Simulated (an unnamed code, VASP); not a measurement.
# One calculation of BN, two programs

```
B N
1.0
     2.42907    0.00000    0.00000
    -1.21453    2.10363    0.00000
     0.00000    0.00000    6.81620
B N
2 2
Direct
  0.33333 0.66667 0.25000
  0.66667 0.33333 0.75000
  0.33333 0.66667 0.75000
  0.66667 0.33333 0.25000
```

Alike in both runs: task single point; functional LDA; k mesh 12 × 12 × 4; occupations gaussian, width 0.05 eV; no spin polarisation.

|  | VASP | unnamed code |
| --- | --- | --- |
| version | VASP 6.6.1 | unnamed code |
| potentials or method | VASP PAW LDA potentials, release 64 (B, N), cutoff 520 eV | scalar-relativistic, plane waves, PAW |
| valence electrons in the cell | 16 | 16 |

|  | VASP | unnamed code | unnamed code less VASP |
| --- | --- | --- | --- |
| gap on the k mesh at the Fermi level (eV) | 4.25 | 4.27 | +0.013 |
| least direct gap on the mesh (eV) | 4.73 | 4.73 | +0.006 |
| pressure (GPa) | 19.6 | 19.0 | -0.62 |
| traceless stress, the component that is largest in VASP (GPa) | -20.80 | -19.99 | +0.807 |

LDA's correlation is that of Perdew and Zunger in VASP and of Perdew and Wang (1992) in the unnamed code.

Time and hardware:

|  | VASP | unnamed code |
| --- | --- | --- |
| wall time | not given | 1.3 s |
| run on | 1 core | 1 thread |
| processor | Intel Xeon Platinum 8375C (Ice Lake) | Intel Xeon 6975P-C (Granite Rapids) |
| launch command | `mpirun -np 1 vasp_std > vasp.out` | `dft run input.yaml --threads 1 --pin off --max-ram 2048MiB --backend cpu --events-out ev --progress --plain --runs-dir out` |

Each time is that of a single run on a shared host, so it is rough. A time includes anything else that the run computed. The unnamed code was a development build.
